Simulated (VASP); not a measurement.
# SrTiO3 (I4/mcm) in VASP: a series of runs

Runs on SrTiO3. Level: PBE. Tasks: relaxation of the atoms, single point.

Everything below comes from runs of VASP 6.6.1. Logs are shortened: lines on timing, memory, paths and dates and some standing lists are left out, and cuts for length are marked.

**1. The cell of the first run**

It takes space group I4/mcm (No. 140, tetragonal). Conventional cell: a = 5.584 Å, b = 5.584 Å, c = 7.899 Å, α = 90.00°, β = 90.00°, γ = 90.00°. Within 3.5 Å of Sr (site symmetry -42m) lie 12 O at 2.67 to 2.92 Å and 8 Ti at 3.42 Å. Ti (site symmetry 4/m) has 6 O at 1.97 to 1.98 Å within 2.6 Å. Within 2.6 Å of O (site symmetry 422) lie 2 Ti at 1.97 Å. O (site symmetry m2m) has 2 Ti at 1.98 Å and 4 Sr at 2.67 to 2.92 Å and 8 O at 2.80 Å within 3.0 Å.

**2. Relaxation of the atoms, PBE (12.31 Å³/atom)**

Contents of INCAR:

```
PREC = Accurate ; ENCUT = 520
EDIFF = 1E-6 ; ISMEAR = -1
SIGMA = 0.02 ; LREAL = F
LASPH = T ; NELM = 60
ALGO = Normal ; ISIF = 2
LWAVE = F ; LCHARG = F
GGA = PE ; IBRION = 2
NSW = 80 ; EDIFFG = -0.02
KPAR = 4
```

Contents of KPOINTS:

```
Automatic mesh
0
Gamma
  8 8 8
```

Contents of POSCAR:

```
SrTiO3
1.0
   -2.7917607372      2.7917607372      3.9492953561
    2.7917607372     -2.7917607372      3.9492953561
    2.7917607372      2.7917607372     -3.9492953561
Sr Ti O
2 2 6
Direct
    0.7500000000      0.2500000000      0.5000000000
    0.2500000000      0.7500000000      0.5000000000
    0.0000000000      0.0000000000      0.0000000000
    0.5000000000      0.5000000000      0.0000000000
    0.2500000000      0.2500000000      0.0000000000
    0.7500000000      0.7500000000      0.0000000000
    0.7283236544      0.2283236544      0.9566473088
    0.2283236544      0.2716763456      0.5000000000
    0.2716763456      0.7716763456      0.0433526912
    0.7716763456      0.7283236544      0.5000000000
```

Potentials or basis: VASP PAW PBE potentials, release 64 (Sr_sv, Ti_sv, O).

Run with:

```bash
$ cat potpaw_PBE.64/Sr_sv/POTCAR potpaw_PBE.64/Ti_sv/POTCAR potpaw_PBE.64/O/POTCAR > POTCAR
$ mpirun -np 4 vasp_std > vasp.out
```

OUTCAR:

```text
PREC = Accurate
   ENCUT = 520
   EDIFF = 1E-6
   ISMEAR = -1
   LREAL = F
   LASPH = T
   NELM = 60
   ISIF = 2
   GGA = PE
   IBRION = 2
   NSW = 80
   EDIFFG = -0.02

 ion  position               nearest neighbor table
   1  0.750  0.250  0.500-   7 2.67   8 2.67   9 2.67  10 2.67   5 2.79   6 2.79   6 2.79   5 2.79
                             9 2.92   7 2.92   8 2.92  10 2.92   4 3.42   3 3.42   4 3.42   4 3.42
   2  0.250  0.750  0.500-   7 2.67   8 2.67   9 2.67  10 2.67   5 2.79   6 2.79   5 2.79   6 2.79
                             7 2.92  10 2.92   8 2.92   9 2.92   4 3.42   3 3.42   4 3.42   3 3.42
   3  0.000  0.000  0.000-   5 1.97   6 1.97   7 1.98   8 1.98   9 1.98  10 1.98   1 3.42   2 3.42
                             1 3.42   1 3.42   2 3.42   2 3.42   1 3.42   2 3.42
   4  0.500  0.500  0.000-   5 1.97   6 1.97   7 1.98   9 1.98  10 1.98   8 1.98   1 3.42   2 3.42
                             2 3.42   1 3.42   2 3.42   1 3.42   2 3.42   1 3.42
   5  0.250  0.250  0.000-   3 1.97   4 1.97   1 2.79   2 2.79   2 2.79   1 2.79
   6  0.750  0.750  0.000-   3 1.97   4 1.97   1 2.79   2 2.79   1 2.79   2 2.79
   7  0.728  0.228  0.957-   3 1.98   4 1.98   1 2.67   2 2.67   2 2.92   1 2.92
   8  0.228  0.272  0.500-   4 1.98   3 1.98   1 2.67   2 2.67   1 2.92   2 2.92
   9  0.272  0.772  0.043-   3 1.98   4 1.98   1 2.67   2 2.67   1 2.92   2 2.92
  10  0.772  0.728  0.500-   3 1.98   4 1.98   1 2.67   2 2.67   1 2.92   2 2.92

  LATTYP: Found a body centered tetragonal cell.
 ALAT       =     5.5835214744
 C/A-ratio  =     1.4146252949

  Lattice vectors:

 A1 = (  -2.7917607372,   2.7917607372,   3.9492953561)
 A2 = (   2.7917607372,  -2.7917607372,   3.9492953561)
 A3 = (   2.7917607372,   2.7917607372,  -3.9492953561)

Analysis of symmetry for initial positions (statically):
=====================================================================
 Subroutine PRICEL returns:
 Original cell was already a primitive cell.

 Routine SETGRP: Setting up the symmetry group for a
 body centered tetragonal supercell.

 Subroutine GETGRP returns: Found 16 space group operations
 (whereof  8 operations were pure point group operations)
 out of a pool of 16 trial point group operations.

The static configuration has the point symmetry C_4h.
 The point group associated with its full space group is D_4h.

Analysis of symmetry for dynamics (positions and initial velocities):
=====================================================================
 Subroutine PRICEL returns:
 Original cell was already a primitive cell.

 Routine SETGRP: Setting up the symmetry group for a
 body centered tetragonal supercell.

 Subroutine GETGRP returns: Found 16 space group operations
 (whereof  8 operations were pure point group operations)
 out of a pool of 16 trial point group operations.

The dynamic configuration has the point symmetry C_4h.
 The point group associated with its full space group is D_4h.

 Subroutine INISYM returns: Found 16 space group operations
 (whereof  8 operations are pure point group operations),
 and found     1 'primitive' translations

----------------------------------------------------------------------------------------

                                     Primitive cell

  volume of cell :     123.1221

  direct lattice vectors                    reciprocal lattice vectors
    -2.791760737  2.791760737  3.949295356     0.000000000  0.179098443  0.126604864
     2.791760737 -2.791760737  3.949295356     0.179098443  0.000000000  0.126604864
     2.791760737  2.791760737 -3.949295356     0.179098443  0.179098443  0.000000000

  length of vectors
     5.584334324  5.584334324  5.584334324     0.219328620  0.219328620  0.253283446

  position of ions in fractional coordinates (direct lattice)
     0.750000000  0.250000000  0.500000000
     0.250000000  0.750000000  0.500000000
     0.000000000  0.000000000  0.000000000
     0.500000000  0.500000000  0.000000000
     0.250000000  0.250000000  0.000000000
     0.750000000  0.750000000  0.000000000
     0.728323654  0.228323654  0.956647309
     0.228323654  0.271676346  0.500000000
     0.271676346  0.771676346  0.043352691
     0.771676346  0.728323654  0.500000000

  ion indices of the primitive-cell ions
   primitive index   ion index
                 1           1
                 2           2
                 3           3
                 4           4
                 5           5
                 6           6
                 7           7
                 8           8
                 9           9
                10          10

----------------------------------------------------------------------------------------

 KPOINTS: Automatic mesh

Automatic generation of k-mesh.
 Grid dimensions read from file:
 generate k-points for:    8    8    8

 Generating k-lattice:

  Cartesian coordinates                     Fractional coordinates (reciprocal lattice)
     0.000000000  0.022387305  0.015825608     0.125000000  0.000000000  0.000000000
     0.022387305  0.000000000  0.015825608     0.000000000  0.125000000  0.000000000
     0.022387305  0.022387305  0.000000000     0.000000000  0.000000000  0.125000000

  Length of vectors
     0.027416078  0.027416078  0.031660431

  Shift w.r.t. Gamma in fractional coordinates (k-lattice)
     0.000000000  0.000000000  0.000000000

 Subroutine IBZKPT returns following result:
 ===========================================

 Found     59 irreducible k-points:

 Following reciprocal coordinates:
            Coordinates               Weight
  0.000000  0.000000  0.000000      1.000000
  0.125000  0.000000  0.000000      8.000000
  0.250000  0.000000  0.000000      8.000000
  0.375000 -0.000000  0.000000      8.000000
  0.500000  0.000000  0.000000      4.000000
  0.125000  0.125000  0.000000      8.000000
[... 16 lines left out ...]
  0.250000  0.125000  0.125000     16.000000
  0.375000  0.125000  0.125000      8.000000
 [... further k-points ...]
   k-points           NKPTS =     59   k-points in BZ     NKDIM =     59   number of bands    NBANDS=     48
   number of dos      NEDOS =    301   number of ions     NIONS =     10
   total plane-waves  NPLWV =  74088
   dimension x,y,z NGX =    42 NGY =   42 NGZ =   42
   dimension x,y,z NGXF=    84 NGYF=   84 NGZF=   84
   ions per type =               2   2   6
   NGX,Y,Z   is equivalent  to a cutoff of  12.50, 12.50, 12.50 a.u.
   NGXF,Y,Z  is equivalent  to a cutoff of  25.01, 25.01, 25.01 a.u.
 SYSTEM =  unknown system
   PREC   = accura    normal or accurate (medium, high low for compatibility)
   ISTART =      0    job   : 0-new  1-cont  2-samecut
   ICHARG =      2    charge: 1-file 2-atom 10-const
   ISPIN  =      1    spin polarized calculation?
   LNONCOLLINEAR =      F non collinear calculations
   LSORBIT =      F    spin-orbit coupling
   LASPH  =      T    aspherical Exc in radial PAW
   ENCUT  =  520.0 eV  38.22 Ry    6.18 a.u.  10.38 10.38 10.38*2*pi/ulx,y,z
   NELM   =     60;   NELMIN=  2; NELMDL= -5     # of ELM steps
   EDIFF  = 0.1E-05   stopping-criterion for ELM
   LREAL  =      F    real-space projection
   EDIFFG = -.2E-01   stopping-criterion for IOM
   NSW    =     80    number of steps for IOM
   IBRION =      2    ionic relax: 0-MD 1-quasi-New 2-CG
   NFREE  =      1    steps in history (QN), initial steepest desc. (CG)
   ISIF   =      2    stress and relaxation
   ISYM   =      2    0-nonsym 1-usesym 2-fastsym
   POTIM  = 0.5000    time-step for ionic-motion
   TEBEG  =    0.0;   TEEND  =   0.0 temperature during run
   PSTRESS=    0.0 pullay stress
   NELECT =      80.0000    total number of electrons
   NUPDOWN=      -1.0000    fix difference up-down
   EMIN   =  10.00;   EMAX   =-10.00  energy-range for DOS
   EFERMI =   0.00;   METHOD = LEGACY
   ISMEAR =    -1;   SIGMA  =   0.02  broadening in eV -4-tet -1-fermi 0-gaus
   EFERMI_NEDOS =   21; number of points for ismear=-14 and -15
   IALGO  =     38    algorithm
   IMIX   =      4    mixing-type and parameters
     AMIX     =   0.40;   BMIX     =  1.00
     AMIX_MAG =   1.60;   BMIX_MAG =  1.00
  volume/ion in A,a.u.               =      12.31        83.09
  Fermi-wavevector in a.u.,A,eV,Ry     =   1.417945  2.679528 27.355452  2.010569
  Thomas-Fermi vector in A             =   2.539122
   LORBIT       =      0    0 simple, 1 ext, 2 COOP (PROOUT), +10 PAW based schemes
   GGA     = PE    functional components
   LHFCALC =     F    Hartree Fock is set to
   AEXX    =    0.0000 exact exchange contribution
   IVDW    =     0    specifies the selected vdW correction
   LEPSILON=     F    determine dielectric tensor
   LRPA    =     F    only Hartree local field effects (RPA)
 conjugate gradient relaxation of ions
 non-spin polarized calculation
  energy-cutoff  :      520.00
  volume of cell :      123.12
 maximum number of plane-waves:      3339
 NGX is ok and might be reduce to    42

 number of electron      80.0000033 magnetization

 Free energy of the ion-electron system (eV)
  ---------------------------------------------------
  ext. energy  EPLUGINS =         0.00000000
  ---------------------------------------------------
  free energy    TOTEN  =       -80.21179148 eV

  energy without entropy =      -80.21179148  energy(sigma->0) =      -80.21179148

 E-fermi :   4.3624     XC(G=0): -11.0964

 val. band max:        3.8079270850   @ k =  -0.1250   0.1250   0.0000
 cond. band min:       5.6809667933   @ k =   0.0000   0.0000   0.0000
 fundamental gap:      1.8730397083
 Fermi energy:         4.3623677034

 k-point     1 :       0.0000    0.0000    0.0000
  band No.  band energies     occupation
      1     -52.7586      2.00000
      2     -52.7548      2.00000
      3     -29.0393      2.00000
      4     -29.0319      2.00000
      5     -29.0319      2.00000
      6     -28.9838      2.00000
[... 40 lines left out ...]
     47       8.0734      0.00000
     48       8.2573      0.00000
[... 1171 lines left out ...]
     47       9.0809      0.00000
     48       9.0809      0.00000

 [... further k-points ...]

------------------------ aborting loop because EDIFF is reached ----------------------------------------

  FORCE on cell =-STRESS in cart. coord.  units (eV):
  Direction    XX          YY          ZZ          XY          YZ          ZX
  --------------------------------------------------------------------------------------
  -------------------------------------------------------------------------------------
  Total       -1.1612543     -1.1612543     -0.4853202      0.0000000      0.0000000      0.0000000
  in kB      -15.1113031    -15.1113031     -6.3154298      0.0000000      0.0000000      0.0000000
  external PRESSURE =     -12.1793454 kB  Pullay stress =       0.0000000 kB

 VOLUME and BASIS-vectors are now :
 -----------------------------------------------------------------------------
  energy-cutoff  :      520.00
  volume of cell :      123.12
      direct lattice vectors                 reciprocal lattice vectors
    -2.791760737  2.791760737  3.949295356     0.000000000  0.179098443  0.126604864
     2.791760737 -2.791760737  3.949295356     0.179098443  0.000000000  0.126604864
     2.791760737  2.791760737 -3.949295356     0.179098443  0.179098443  0.000000000

 POSITION                                       TOTAL-FORCE (eV/Angst)
 -----------------------------------------------------------------------------------
      0.00000      2.79176      1.97465         0.000000     -0.000000      0.000000
      2.79176      0.00000      1.97465         0.000000      0.000000      0.000000
      0.00000      0.00000      0.00000         0.000000      0.000000      0.000000
      0.00000      0.00000      3.94930         0.000000      0.000000      0.000000
      0.00000      0.00000      1.97465         0.000000      0.000000      0.000000
      0.00000      0.00000      5.92394         0.000000     -0.000000      0.000000
      1.27485      4.06661      0.00000         0.010658      0.010658     -0.000000
      1.51691      1.27485      0.00000        -0.010658      0.010658      0.000000
      1.51691     -1.27485      3.94930        -0.010658     -0.010658      0.000000
      1.27485      1.51691      3.94930         0.010658     -0.010658      0.000000
 -----------------------------------------------------------------------------------
    total drift:                               -0.000000     -0.000000      0.000000

  FREE ENERGIE OF THE ION-ELECTRON SYSTEM (eV)
  ---------------------------------------------------
  free  energy   TOTEN  =       -80.2117914768 eV

  energy  without entropy=      -80.2117914768  energy(sigma->0) =      -80.21179148

 reached required accuracy - stopping structural energy minimisation
```

Run time: 2.7 min. Hardware: 4 MPI ranks of AMD EPYC 7R43 (Zen 3), shared host; peak memory 0.42 GiB.

What came out:

```
Free energy                  : -80.2118 eV
Pressure after relaxing      : -1.2 GPa
Largest force after relaxing : 0.015 eV/Å
Band gap on the k mesh       : 1.87 eV
```

Forces on the atoms (eV/Å):
```
Sr   0.000  0.000  0.000
Sr   0.000  0.000  0.000
Ti   0.000  0.000  0.000
Ti   0.000  0.000  0.000
O    0.000  0.000  0.000
O    0.000  0.000  0.000
O    0.011  0.011  0.000
O   -0.011  0.011  0.000
O   -0.011 -0.011  0.000
O    0.011 -0.011  0.000
```

Stress tensor (GPa, compression positive):
```
-1.51  0.00  0.00
 0.00 -1.51  0.00
 0.00  0.00 -0.63
```

Final structure:
```
Sr Ti O
1.0
    -2.79176    2.79176    3.94930
     2.79176   -2.79176    3.94930
     2.79176    2.79176   -3.94930
Sr Ti O
2 2 6
Cartesian
  0.0000 2.7918 1.9746
  2.7918 0.0000 1.9746
  0.0000 0.0000 0.0000
  0.0000 0.0000 3.9493
  0.0000 0.0000 1.9746
  0.0000 0.0000 5.9239
  1.2748 4.0666 0.0000
  1.5169 1.2748 0.0000
  1.5169 -1.2749 3.9493
  1.2748 1.5169 3.9493
```

Caveat: the relaxation stopped at its first step, so nothing moved. A k mesh can miss the band edges.

(Part 1 of 2 ends here.)
